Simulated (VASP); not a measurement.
# TiClO (Pmmn) in VASP: single point with LDA

Aim: the single point of TiClO with LDA.

All numbers are computed with VASP 6.6.1; they aren't measurements. Logs are shortened: lines on timing, memory, paths and dates and some standing lists are left out, and cuts for length are marked.

## 1. The cell of the first run

Symmetry: Pmmn, No. 59, orthorhombic system. The conventional cell has a = 3.380 Å, b = 3.790 Å, c = 8.030 Å, α = 90.00°, β = 90.00°, γ = 90.00°. Within 2.6 Å of Ti (site symmetry mm2) lie 4 O at 1.95 to 2.26 Å and 2 Cl at 2.32 Å. Within 3.1 Å of Cl (site symmetry mm2) lie 2 Ti at 2.32 Å and 1 O at 3.09 Å. Within 2.6 Å of O (site symmetry mm2) lie 4 Ti at 1.95 to 2.26 Å.

## 2. Single point, LDA

File INCAR:

```
SYSTEM = TiClO
PREC = Accurate
ENCUT = 520
EDIFF = 1E-6
ISMEAR = 0
SIGMA = 0.02
LREAL = .False.
LASPH = .True.
NELM = 100
ALGO = Fast
ISIF = 2
LWAVE = .False.
LCHARG = .False.
NBANDS = 62
```

File KPOINTS:

```
Automatic mesh
0
Gamma
  4 8 3
  0 0 0
```

File POSCAR:

```
TiClO
1.0
    6.7600000000      0.0000000000      0.0000000000
    0.0000000000      3.7900000000      0.0000000000
    0.0000000000      0.0000000000      8.0300000000
Ti Cl O
4 4 4
Direct
    0.0000000000      0.5000000000      0.1220000000
    0.5000000000      0.5000000000      0.1220000000
    0.2500000000      0.0000000000      0.8780000000
    0.7500000000      0.0000000000      0.8780000000
    0.2500000000      0.5000000000      0.3200000000
    0.7500000000      0.5000000000      0.3200000000
    0.0000000000      0.0000000000      0.6800000000
    0.5000000000      0.0000000000      0.6800000000
    0.2500000000      0.5000000000      0.9350000000
    0.7500000000      0.5000000000      0.9350000000
    0.0000000000      0.0000000000      0.0650000000
    0.5000000000      0.0000000000      0.0650000000
```

Potentials or basis: VASP PAW LDA potentials, release 64 (Ti_sv, Cl, O).

Launch:

```sh
$ cat potpaw_LDA.64/Ti_sv/POTCAR potpaw_LDA.64/Cl/POTCAR potpaw_LDA.64/O/POTCAR > POTCAR
$ mpirun -np 1 vasp_std > vasp.out
```

OUTCAR:

```text
SYSTEM = TiClO
   PREC = Accurate
   ENCUT = 520
   EDIFF = 1E-6
   ISMEAR = 0
   LREAL = .False.
   LASPH = .True.
   NELM = 100
   ISIF = 2

 ion  position               nearest neighbor table
   1  0.000  0.500  0.122-  11 1.95  11 1.95   9 2.26  10 2.26   5 2.32   6 2.32
   2  0.500  0.500  0.122-  12 1.95  12 1.95   9 2.26  10 2.26   5 2.32   6 2.32
   3  0.250  0.000  0.878-   9 1.95   9 1.95  12 2.26  11 2.26   7 2.32   8 2.32
   4  0.750  0.000  0.878-  10 1.95  10 1.95  12 2.26  11 2.26   7 2.32   8 2.32
   5  0.250  0.500  0.320-   1 2.32   2 2.32
   6  0.750  0.500  0.320-   1 2.32   2 2.32
   7  0.000  0.000  0.680-   3 2.32   4 2.32
   8  0.500  0.000  0.680-   3 2.32   4 2.32
   9  0.250  0.500  0.935-   3 1.95   3 1.95   1 2.26   2 2.26
  10  0.750  0.500  0.935-   4 1.95   4 1.95   1 2.26   2 2.26
  11  0.000  0.000  0.065-   1 1.95   1 1.95   4 2.26   3 2.26
  12  0.500  0.000  0.065-   2 1.95   2 1.95   4 2.26   3 2.26

  LATTYP: Found a simple orthorhombic cell.
 ALAT       =     3.7900000000
 B/A-ratio  =     1.7836411609
 C/A-ratio  =     2.1187335092

  Lattice vectors:

 A1 = (   0.0000000000,  -3.7900000000,   0.0000000000)
 A2 = (   6.7600000000,   0.0000000000,   0.0000000000)
 A3 = (   0.0000000000,   0.0000000000,   8.0300000000)

Analysis of symmetry for initial positions (statically):
=====================================================================
 Subroutine PRICEL returns following result:

  LATTYP: Found a simple orthorhombic cell.
 ALAT       =     3.3800000000
 B/A-ratio  =     1.1213017751
 C/A-ratio  =     2.3757396450

  Lattice vectors:

 A1 = (   3.3800000000,   0.0000000000,   0.0000000000)
 A2 = (   0.0000000000,   3.7900000000,   0.0000000000)
 A3 = (   0.0000000000,   0.0000000000,   8.0300000000)

   2 primitive cells build up your supercell.

 Routine SETGRP: Setting up the symmetry group for a
 simple orthorhombic supercell.

 Subroutine GETGRP returns: Found  8 space group operations
 (whereof  4 operations were pure point group operations)
 out of a pool of  8 trial point group operations.

The static configuration has the point symmetry C_2v.
 The point group associated with its full space group is D_2h.

Analysis of symmetry for dynamics (positions and initial velocities):
=====================================================================
 Subroutine PRICEL returns following result:

  LATTYP: Found a simple orthorhombic cell.
 ALAT       =     3.3800000000
 B/A-ratio  =     1.1213017751
 C/A-ratio  =     2.3757396450

  Lattice vectors:

 A1 = (   3.3800000000,   0.0000000000,   0.0000000000)
 A2 = (   0.0000000000,   3.7900000000,   0.0000000000)
 A3 = (   0.0000000000,   0.0000000000,   8.0300000000)

   2 primitive cells build up your supercell.

 Routine SETGRP: Setting up the symmetry group for a
 simple orthorhombic supercell.

 Subroutine GETGRP returns: Found  8 space group operations
 (whereof  4 operations were pure point group operations)
 out of a pool of  8 trial point group operations.

The dynamic configuration has the point symmetry C_2v.
 The point group associated with its full space group is D_2h.

 Subroutine INISYM returns: Found  8 space group operations
 (whereof  4 operations are pure point group operations),
 and found     2 'primitive' translations

----------------------------------------------------------------------------------------

                                     Primitive cell

  volume of cell :     102.8659

  direct lattice vectors                    reciprocal lattice vectors
     3.380000000  0.000000000  0.000000000     0.295857988  0.000000000  0.000000000
     0.000000000  3.790000000  0.000000000     0.000000000  0.263852243  0.000000000
     0.000000000  0.000000000  8.030000000     0.000000000  0.000000000  0.124533001

  length of vectors
     3.380000000  3.790000000  8.030000000     0.295857988  0.263852243  0.124533001

  position of ions in fractional coordinates (direct lattice)
     0.000000000  0.500000000  0.122000000
     0.500000000  0.000000000  0.878000000
     0.500000000  0.500000000  0.320000000
     0.000000000  0.000000000  0.680000000
     0.500000000  0.500000000  0.935000000
     0.000000000  0.000000000  0.065000000

  ion indices of the primitive-cell ions
   primitive index   ion index
                 1           1
                 2           3
                 3           5
                 4           7
                 5           9
                 6          11

----------------------------------------------------------------------------------------

 KPOINTS: Automatic mesh

Automatic generation of k-mesh.
 Grid dimensions read from file:
 generate k-points for:    4    8    3

 Generating k-lattice:

  Cartesian coordinates                     Fractional coordinates (reciprocal lattice)
     0.036982249  0.000000000  0.000000000     0.250000000  0.000000000  0.000000000
     0.000000000  0.032981530  0.000000000     0.000000000  0.125000000  0.000000000
     0.000000000  0.000000000  0.041511000     0.000000000  0.000000000  0.333333333

  Length of vectors
     0.036982249  0.032981530  0.041511000

  Shift w.r.t. Gamma in fractional coordinates (k-lattice)
     0.000000000  0.000000000  0.000000000

 Subroutine IBZKPT returns following result:
 ===========================================

 Found     30 irreducible k-points:

 Following reciprocal coordinates:
            Coordinates               Weight
  0.000000  0.000000  0.000000      1.000000
  0.250000  0.000000  0.000000      2.000000
  0.500000  0.000000  0.000000      1.000000
  0.000000  0.125000  0.000000      2.000000
  0.250000  0.125000  0.000000      4.000000
  0.500000  0.125000  0.000000      2.000000
[... 16 lines left out ...]
  0.250000  0.250000  0.333333      8.000000
  0.500000  0.250000  0.333333      4.000000
 [... further k-points ...]
   k-points           NKPTS =     30   k-points in BZ     NKDIM =     30   number of bands    NBANDS=     62
   number of dos      NEDOS =    301   number of ions     NIONS =     12
   total plane-waves  NPLWV =  84000
   dimension x,y,z NGX =    50 NGY =   28 NGZ =   60
   dimension x,y,z NGXF=   100 NGYF=   56 NGZF=  120
   ions per type =               4   4   4
   NGX,Y,Z   is equivalent  to a cutoff of  12.30, 12.28, 12.42 a.u.
   NGXF,Y,Z  is equivalent  to a cutoff of  24.59, 24.56, 24.84 a.u.
 SYSTEM =  TiClO
   PREC   = accura    normal or accurate (medium, high low for compatibility)
   ISTART =      0    job   : 0-new  1-cont  2-samecut
   ICHARG =      2    charge: 1-file 2-atom 10-const
   ISPIN  =      1    spin polarized calculation?
   LNONCOLLINEAR =      F non collinear calculations
   LSORBIT =      F    spin-orbit coupling
   LASPH  =      T    aspherical Exc in radial PAW
   ENCUT  =  520.0 eV  38.22 Ry    6.18 a.u.  12.57  7.05 14.93*2*pi/ulx,y,z
   NELM   =    100;   NELMIN=  2; NELMDL= -5     # of ELM steps
   EDIFF  = 0.1E-05   stopping-criterion for ELM
   LREAL  =      F    real-space projection
   EDIFFG = 0.1E-04   stopping-criterion for IOM
   NSW    =      0    number of steps for IOM
   IBRION =     -1    ionic relax: 0-MD 1-quasi-New 2-CG
   NFREE  =      0    steps in history (QN), initial steepest desc. (CG)
   ISIF   =      2    stress and relaxation
   ISYM   =      2    0-nonsym 1-usesym 2-fastsym
   POTIM  = 0.5000    time-step for ionic-motion
   TEBEG  =    0.0;   TEEND  =   0.0 temperature during run
   PSTRESS=    0.0 pullay stress
   NELECT =     100.0000    total number of electrons
   NUPDOWN=      -1.0000    fix difference up-down
   EMIN   =  10.00;   EMAX   =-10.00  energy-range for DOS
   EFERMI =   0.00;   METHOD = LEGACY
   ISMEAR =     0;   SIGMA  =   0.02  broadening in eV -4-tet -1-fermi 0-gaus
   EFERMI_NEDOS =   21; number of points for ismear=-14 and -15
   IALGO  =     68    algorithm
   IMIX   =      4    mixing-type and parameters
     AMIX     =   0.40;   BMIX     =  1.00
     AMIX_MAG =   1.60;   BMIX_MAG =  1.00
  volume/ion in A,a.u.               =      17.14       115.70
  Fermi-wavevector in a.u.,A,eV,Ry     =   1.287185  2.432427 22.542752  1.656846
  Thomas-Fermi vector in A             =   2.419215
   LORBIT       =      0    0 simple, 1 ext, 2 COOP (PROOUT), +10 PAW based schemes
   GGA     = CA    functional components
   LHFCALC =     F    Hartree Fock is set to
   AEXX    =    0.0000 exact exchange contribution
   IVDW    =     0    specifies the selected vdW correction
   LEPSILON=     F    determine dielectric tensor
   LRPA    =     F    only Hartree local field effects (RPA)
 non-spin polarized calculation
 RMM-DIIS sequential band-by-band and
 Gauss-broadening in eV      SIGMA  =   0.02
  energy-cutoff  :      520.00
  volume of cell :      205.73
 maximum number of plane-waves:      5568
   NGX = 25   NGY = 15   NGZ = 29

 number of electron     100.0000000 magnetization

 number of electron      99.9999996 magnetization

 Free energy of the ion-electron system (eV)
  ---------------------------------------------------
  ext. energy  EPLUGINS =         0.00000000
  ---------------------------------------------------
  free energy    TOTEN  =       -93.71833415 eV

  energy without entropy =      -93.71564970  energy(sigma->0) =      -93.71699193

 E-fermi :   5.2579     XC(G=0): -10.0372

 val. band max:        5.2443233835   @ k =   0.5000   0.3750   0.0000
 cond. band min:       5.2634780033   @ k =   0.2500   0.1250   0.0000
 fundamental gap:      0.0191546198
 Fermi energy:         5.2578935508

 k-point     1 :       0.0000    0.0000    0.0000
  band No.  band energies     occupation
      1     -52.5471      2.00000
      2     -52.5233      2.00000
      3     -52.5233      2.00000
      4     -52.5153      2.00000
      5     -29.4123      2.00000
      6     -29.3541      2.00000
[... 54 lines left out ...]
     61       7.3526      0.00000
     62       7.4220      0.00000

 k-point     2 :       0.2500    0.0000    0.0000
  band No.  band energies     occupation
      1     -52.5447      2.00000
      2     -52.5305      2.00000
      3     -52.5184      2.00000
      4     -52.5154      2.00000
      5     -29.4073      2.00000
      6     -29.3744      2.00000
[... 1429 lines left out ...]
      6     -29.4422      2.00000
[... 54 lines left out ...]
     61       6.9840      0.00000
     62       7.0614      0.00000

 [... further k-points ...]
[... 5 lines left out ...]
  --------------------------------------------------------------------------------------
  -------------------------------------------------------------------------------------
  Total      -10.3169972     -8.3760495     -1.1238177      0.0000000      0.0000000      0.0000000
  in kB      -80.3456638    -65.2301485     -8.7519533      0.0000000      0.0000000      0.0000000
  external PRESSURE =     -51.4425885 kB  Pullay stress =       0.0000000 kB

 VOLUME and BASIS-vectors are now :
 -----------------------------------------------------------------------------
  energy-cutoff  :      520.00
  volume of cell :      205.73
      direct lattice vectors                 reciprocal lattice vectors
     6.760000000  0.000000000  0.000000000     0.147928994  0.000000000  0.000000000
     0.000000000  3.790000000  0.000000000     0.000000000  0.263852243  0.000000000
     0.000000000  0.000000000  8.030000000     0.000000000  0.000000000  0.124533001

 POSITION                                       TOTAL-FORCE (eV/Angst)
 -----------------------------------------------------------------------------------
      0.00000      1.89500      0.97966         0.000000     -0.000000     -1.907180
      3.38000      1.89500      0.97966         0.000000     -0.000000     -1.907180
      1.69000      0.00000      7.05034         0.000000     -0.000000      1.907180
      5.07000      0.00000      7.05034         0.000000     -0.000000      1.907180
      1.69000      1.89500      2.56960         0.000000     -0.000000      0.850928
      5.07000      1.89500      2.56960        -0.000000     -0.000000      0.850928
      0.00000      0.00000      5.46040         0.000000      0.000000     -0.850928
      3.38000      0.00000      5.46040         0.000000     -0.000000     -0.850928
      1.69000      1.89500      7.50805         0.000000      0.000000      0.387591
      5.07000      1.89500      7.50805         0.000000     -0.000000      0.387591
      0.00000      0.00000      0.52195        -0.000000      0.000000     -0.387591
      3.38000      0.00000      0.52195        -0.000000     -0.000000     -0.387591
 -----------------------------------------------------------------------------------
    total drift:                                0.000000      0.000000      0.000000

  FREE ENERGIE OF THE ION-ELECTRON SYSTEM (eV)
  ---------------------------------------------------
  free  energy   TOTEN  =       -93.7183341541 eV

  energy  without entropy=      -93.7156497016  energy(sigma->0) =      -93.71699193
```

Wall time 10 min (1 thread of Intel Xeon Platinum 8559C (Emerald Rapids), shared host); peak memory 0.39 GiB.

Results:

| Property | Result |
| --- | --- |
| Free energy | -93.7183 eV |
| Pressure | -5.1 GPa |
| Largest force | 1.907 eV/Å |
| Band gap on the k mesh | zero (bands 50 and 51 overlap by 0.22 eV) |

Forces in eV/Å, atoms in the order of the input:
```
Ti   0.000  0.000 -1.907
Ti   0.000  0.000 -1.907
Ti   0.000  0.000  1.907
Ti   0.000  0.000  1.907
Cl   0.000  0.000  0.851
Cl   0.000  0.000  0.851
Cl   0.000  0.000 -0.851
Cl   0.000  0.000 -0.851
O    0.000  0.000  0.388
O    0.000  0.000  0.388
O    0.000  0.000 -0.388
O    0.000  0.000 -0.388
```

Caveat: the cell stands under tension; semilocal functionals often make such compounds metallic where correlation or magnetic order opens a gap, which also shifts bond lengths; forces of over 1 eV/Å act on the atoms, so gaps and moduli don't describe the material at rest.
